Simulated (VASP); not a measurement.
# WSe2 in VASP: single point with PBEsol+D3(BJ)

Aim: the single point of WSe2 with PBEsol+D3(BJ).

All numbers are computed with VASP 6.6.1; they aren't measurements. Logs are shortened: lines on timing, memory, paths and dates and some standing lists are left out, and cuts for length are marked.

### Step 1. The cell of the first run

The cell holds a sheet with vacuum, 3 atoms: a = 3.240 Å, b = 3.240 Å, c = 30.520 Å, α = 90.00°, β = 90.00°, γ = 120.00°.

### Step 2. Single point, PBEsol+D3(BJ)

Input file INCAR:

```
PREC = Accurate
ENCUT = 400
EDIFF = 1E-6
ISMEAR = 0
SIGMA = 0.03
LREAL = False
LASPH = True
NELM = 120
ALGO = Normal
ISIF = 2
LWAVE = False
LCHARG = False
LDIPOL = True
IDIPOL = 3
DIPOL = 0.5 0.5 0.284
GGA = PS
IVDW = 12
NBANDS = 20
GGA_COMPAT = False
NELMDL = -8
```

Input file KPOINTS:

```
regular mesh
0
Gamma
  12 12 1
```

Input file POSCAR:

```
WSe2
1.0
    3.2404359156      0.0000000000      0.0000000000
   -1.6202179578      2.8062998223      0.0000000000
    0.0000000000      0.0000000000     30.5199999966
Se W
2 1
Direct
    0.6666666667      0.3333333333      0.2293367514
    0.6666666667      0.3333333333      0.3394705881
    0.3333333333      0.6666666667      0.2844036698
```

Potentials or basis: VASP PAW PBE potentials, release 64 (Se, W_sv).

Launch:

```console
cat potpaw_PBE.64/Se/POTCAR potpaw_PBE.64/W_sv/POTCAR > POTCAR
mpirun -np 1 vasp_std > vasp.out
```

OUTCAR:

```text
PREC = Accurate
   ENCUT = 400
   EDIFF = 1E-6
   ISMEAR = 0
   LREAL = False
   LASPH = True
   NELM = 120
   ISIF = 2
   GGA = PS
   IVDW = 12
   NELMDL = -8
 IVDW          = 12

 ion  position               nearest neighbor table
   1  0.667  0.333  0.229-   3 2.51   3 2.51   3 2.51
   2  0.667  0.333  0.339-   3 2.51   3 2.51   3 2.51
   3  0.333  0.667  0.284-   2 2.51   2 2.51   2 2.51   1 2.51   1 2.51   1 2.51

  LATTYP: Found a hexagonal cell.
 ALAT       =     3.2404359156
 C/A-ratio  =     9.4184859048

  Lattice vectors:

 A1 = (   3.2404359156,   0.0000000000,   0.0000000000)
 A2 = (  -1.6202179578,   2.8062998223,   0.0000000000)
 A3 = (   0.0000000000,   0.0000000000,  30.5199999966)

Analysis of symmetry for initial positions (statically):
=====================================================================
 Subroutine PRICEL returns:
 Original cell was already a primitive cell.

 Routine SETGRP: Setting up the symmetry group for a
 hexagonal supercell.

 Subroutine GETGRP returns: Found 12 space group operations
 (whereof  6 operations were pure point group operations)
 out of a pool of 24 trial point group operations.

The static configuration has the point symmetry C_3v.
 The point group associated with its full space group is D_3h.

Analysis of symmetry for dynamics (positions and initial velocities):
=====================================================================
 Subroutine PRICEL returns:
 Original cell was already a primitive cell.

 Routine SETGRP: Setting up the symmetry group for a
 hexagonal supercell.

 Subroutine GETGRP returns: Found 12 space group operations
 (whereof  6 operations were pure point group operations)
 out of a pool of 24 trial point group operations.

The dynamic configuration has the point symmetry C_3v.
 The point group associated with its full space group is D_3h.

 Subroutine INISYM returns: Found 12 space group operations
 (whereof  6 operations are pure point group operations),
 and found     1 'primitive' translations

----------------------------------------------------------------------------------------

                                     Primitive cell

  volume of cell :     277.5377

  direct lattice vectors                    reciprocal lattice vectors
     3.240435916  0.000000000  0.000000000     0.308600456  0.178170556  0.000000000
    -1.620217958  2.806299822  0.000000000     0.000000000  0.356341112  0.000000000
     0.000000000  0.000000000 30.519999997     0.000000000  0.000000000  0.032765400

  length of vectors
     3.240435916  3.240435916 30.519999997     0.356341112  0.356341112  0.032765400

  position of ions in fractional coordinates (direct lattice)
     0.666666667  0.333333333  0.229336751
     0.666666667  0.333333333  0.339470588
     0.333333333  0.666666667  0.284403670

  ion indices of the primitive-cell ions
   primitive index   ion index
                 1           1
                 2           2
                 3           3

----------------------------------------------------------------------------------------

 KPOINTS: regular mesh

Automatic generation of k-mesh.
 Grid dimensions read from file:
 generate k-points for:   12   12    1

 Generating k-lattice:

  Cartesian coordinates                     Fractional coordinates (reciprocal lattice)
     0.025716705  0.014847546  0.000000000     0.083333333  0.000000000  0.000000000
     0.000000000  0.029695093  0.000000000     0.000000000  0.083333333  0.000000000
     0.000000000  0.000000000  0.032765400     0.000000000  0.000000000  1.000000000

  Length of vectors
     0.029695093  0.029695093  0.032765400

  Shift w.r.t. Gamma in fractional coordinates (k-lattice)
     0.000000000  0.000000000  0.000000000

 Subroutine IBZKPT returns following result:
 ===========================================

 Found     19 irreducible k-points:

 Following reciprocal coordinates:
            Coordinates               Weight
  0.000000  0.000000  0.000000      1.000000
  0.083333  0.000000  0.000000      6.000000
  0.166667  0.000000  0.000000      6.000000
  0.250000  0.000000  0.000000      6.000000
  0.333333  0.000000  0.000000      6.000000
  0.416667  0.000000  0.000000      6.000000
[... 11 lines left out ...]
  0.333333  0.250000  0.000000     12.000000
  0.333333  0.333333  0.000000      2.000000
   k-points           NKPTS =     19   k-points in BZ     NKDIM =     19   number of bands    NBANDS=     20
   number of dos      NEDOS =    301   number of ions     NIONS =      3
   total plane-waves  NPLWV = 115200
   dimension x,y,z NGX =    24 NGY =   24 NGZ =  200
   dimension x,y,z NGXF=    48 NGYF=   48 NGZF=  400
   ions per type =               2   1
   NGX,Y,Z   is equivalent  to a cutoff of  12.31, 12.31, 10.89 a.u.
   NGXF,Y,Z  is equivalent  to a cutoff of  24.63, 24.63, 21.79 a.u.
 SYSTEM =  unknown system
   PREC   = accura    normal or accurate (medium, high low for compatibility)
   ISTART =      0    job   : 0-new  1-cont  2-samecut
   ICHARG =      2    charge: 1-file 2-atom 10-const
   ISPIN  =      1    spin polarized calculation?
   LNONCOLLINEAR =      F non collinear calculations
   LSORBIT =      F    spin-orbit coupling
   LASPH  =      T    aspherical Exc in radial PAW
   ENCUT  =  400.0 eV  29.40 Ry    5.42 a.u.   5.28  5.28 49.77*2*pi/ulx,y,z
   NELM   =    120;   NELMIN=  2; NELMDL= -8     # of ELM steps
   EDIFF  = 0.1E-05   stopping-criterion for ELM
   LREAL  =      F    real-space projection
   EDIFFG = 0.1E-04   stopping-criterion for IOM
   NSW    =      0    number of steps for IOM
   IBRION =     -1    ionic relax: 0-MD 1-quasi-New 2-CG
   NFREE  =      0    steps in history (QN), initial steepest desc. (CG)
   ISIF   =      2    stress and relaxation
   ISYM   =      2    0-nonsym 1-usesym 2-fastsym
   POTIM  = 0.5000    time-step for ionic-motion
   TEBEG  =    0.0;   TEEND  =   0.0 temperature during run
   PSTRESS=    0.0 pullay stress
   NELECT =      26.0000    total number of electrons
   NUPDOWN=      -1.0000    fix difference up-down
   EMIN   =  10.00;   EMAX   =-10.00  energy-range for DOS
   EFERMI =   0.00;   METHOD = LEGACY
   ISMEAR =     0;   SIGMA  =   0.03  broadening in eV -4-tet -1-fermi 0-gaus
   EFERMI_NEDOS =   21; number of points for ismear=-14 and -15
   IALGO  =     38    algorithm
   IMIX   =      4    mixing-type and parameters
     AMIX     =   0.40;   BMIX     =  1.00
     AMIX_MAG =   1.60;   BMIX_MAG =  1.00
  volume/ion in A,a.u.               =      92.51       624.31
  Fermi-wavevector in a.u.,A,eV,Ry     =   0.743519  1.405047  7.521575  0.552820
  Thomas-Fermi vector in A             =   1.838653
   LORBIT       =      0    0 simple, 1 ext, 2 COOP (PROOUT), +10 PAW based schemes
   GGA     = PS    functional components
   LHFCALC =     F    Hartree Fock is set to
   AEXX    =    0.0000 exact exchange contribution
   IVDW    =    12    specifies the selected vdW correction
   LEPSILON=     F    determine dielectric tensor
   LRPA    =     F    only Hartree local field effects (RPA)
 non-spin polarized calculation
 Gauss-broadening in eV      SIGMA  =   0.03
  energy-cutoff  :      400.00
  volume of cell :      277.54
 maximum number of plane-waves:      5075
 NGX is ok and might be reduce to    24

 dipolmoment           0.000000      0.000000     -0.000017 electrons x Angstroem

 number of electron      26.0000003 magnetization

 dipolmoment           0.000000      0.000000      0.000003 electrons x Angstroem

 Free energy of the ion-electron system (eV)
  ---------------------------------------------------
  ext. energy  EPLUGINS =         0.00000000
  ---------------------------------------------------
  free energy    TOTEN  =       -23.22463658 eV

  energy without entropy =      -23.22463658  energy(sigma->0) =      -23.22463658

 E-fermi :  -2.5107     XC(G=0):  -2.6920

 val. band max:       -2.7152757217   @ k =   0.3333   0.3333   0.0000
 cond. band min:      -1.0654873816   @ k =   0.1667   0.1667   0.0000
 fundamental gap:      1.6497883400
 Fermi energy:        -2.5107300728

 k-point     1 :       0.0000    0.0000    0.0000
  band No.  band energies     occupation
      1     -76.6227      2.00000
      2     -40.9117      2.00000
      3     -40.7296      2.00000
      4     -40.7296      2.00000
      5     -17.7165      2.00000
      6     -16.4163      2.00000
[... 12 lines left out ...]
     19       2.0777      0.00000
     20       2.4224      0.00000

 k-point     2 :       0.0833    0.0000    0.0000
  band No.  band energies     occupation
      1     -76.6219      2.00000
      2     -40.9081      2.00000
      3     -40.7485      2.00000
      4     -40.7340      2.00000
      5     -17.6041      2.00000
      6     -16.3590      2.00000
[... 12 lines left out ...]
     19       2.2207      0.00000
     20       2.5812      0.00000

 k-point     3 :       0.1667    0.0000    0.0000
  band No.  band energies     occupation
      1     -76.6195      2.00000
      2     -40.8982      2.00000
      3     -40.7997      2.00000
      4     -40.7460      2.00000
      5     -17.2811      2.00000
      6     -16.1947      2.00000
[... 12 lines left out ...]
     19       2.6260      0.00000
     20       2.9893      0.00000

 k-point     4 :       0.2500    0.0000    0.0000
  band No.  band energies     occupation
      1     -76.6162      2.00000
      2     -40.8846      2.00000
      3     -40.8688      2.00000
      4     -40.7623      2.00000
      5     -16.7928      2.00000
      6     -15.9486      2.00000
[... 314 lines left out ...]
 k-point    18 :       0.3333    0.2500    0.0000
  band No.  band energies     occupation
      1     -76.6085      2.00000
      2     -40.9573      2.00000
      3     -40.8745      2.00000
      4     -40.8525      2.00000
      5     -15.2950      2.00000
      6     -15.2024      2.00000
[... 12 lines left out ...]
     19       4.5143      0.00000
     20       5.7747      0.00000

 k-point    19 :       0.3333    0.3333    0.0000
  band No.  band energies     occupation
      1     -76.6081      2.00000
      2     -40.9355      2.00000
      3     -40.9078      2.00000
      4     -40.8507      2.00000
      5     -15.1947      2.00000
      6     -15.1480      2.00000
[... 12 lines left out ...]
     19       3.9111      0.00000
     20       6.0070      0.00000

------------------------ aborting loop because EDIFF is reached ----------------------------------------

 vacuum level on the upper side and lower side of the slab       (xc-potential included)        -0.009        -0.009

 Edisp (eV)   -0.87573

 E8    (eV) :    -0.6110

  FORCE on cell =-STRESS in cart. coord.  units (eV):
  Direction    XX          YY          ZZ          XY          YZ          ZX
  --------------------------------------------------------------------------------------
  -------------------------------------------------------------------------------------
  Total       0.13027     0.13027     0.19112     0.00000    -0.00000     0.00000
  in kB       0.75205     0.75205     1.10330     0.00000    -0.00000     0.00000
  external pressure =        0.87 kB  Pullay stress =        0.00 kB

 VOLUME and BASIS-vectors are now :
 -----------------------------------------------------------------------------
  energy-cutoff  :      400.00
  volume of cell :      277.54
      direct lattice vectors                 reciprocal lattice vectors
     3.240435916  0.000000000  0.000000000     0.308600456  0.178170556  0.000000000
    -1.620217958  2.806299822  0.000000000     0.000000000  0.356341112  0.000000000
     0.000000000  0.000000000 30.519999997     0.000000000  0.000000000  0.032765400

 POSITION                                       TOTAL-FORCE (eV/Angst)
 -----------------------------------------------------------------------------------
      1.62022      0.93543      6.99936        -0.000000      0.000000     -0.065522
      1.62022      0.93543     10.36064        -0.000000      0.000000      0.065522
     -0.00000      1.87087      8.68000         0.000000     -0.000000      0.000000
 -----------------------------------------------------------------------------------
    total drift:                                0.000000     -0.000000      0.000180

  FREE ENERGIE OF THE ION-ELECTRON SYSTEM (eV)
  ---------------------------------------------------
  free  energy   TOTEN  =       -24.1003708010 eV

  energy  without entropy=      -24.1003708010  energy(sigma->0) =      -24.10037080

 vacuum level on the upper side and lower side of the slab         2.384         2.384
```

Run time: 2 min. Hardware: 1 thread of Intel Xeon (Emerald Rapids), shared host; peak memory 0.36 GiB.

What came out:

```
Free energy                : -24.1004 eV
Largest force              : 0.066 eV/Å
Band gap on the k mesh     : 1.65 eV (least direct gap 1.81 eV)
Dispersion energy per atom : -0.292 eV
```

Forces in eV/Å, atoms in the order of the input:
```
Se   0.000  0.000 -0.066
Se   0.000  0.000  0.066
W    0.000  0.000  0.000
```

Levels at points of the mesh, in eV from the valence-band top:
```csv
k point,band 10,band 11,band 12,band 13,band 14,band 15,band 16,band 17
"(0.00, 0.00, 0.00)",-2.29,-1.10,-1.10,-0.52,3.15,3.15,3.33,3.33
"(0.50, 0.00, 0.00)",-2.99,-2.26,-1.05,-0.77,2.65,2.91,3.78,4.55
```

Caveat: the PAW data sets were made with another functional, which shifts forces and pressure a little; spin-orbit coupling is left out, which moves the levels of the heavy elements.
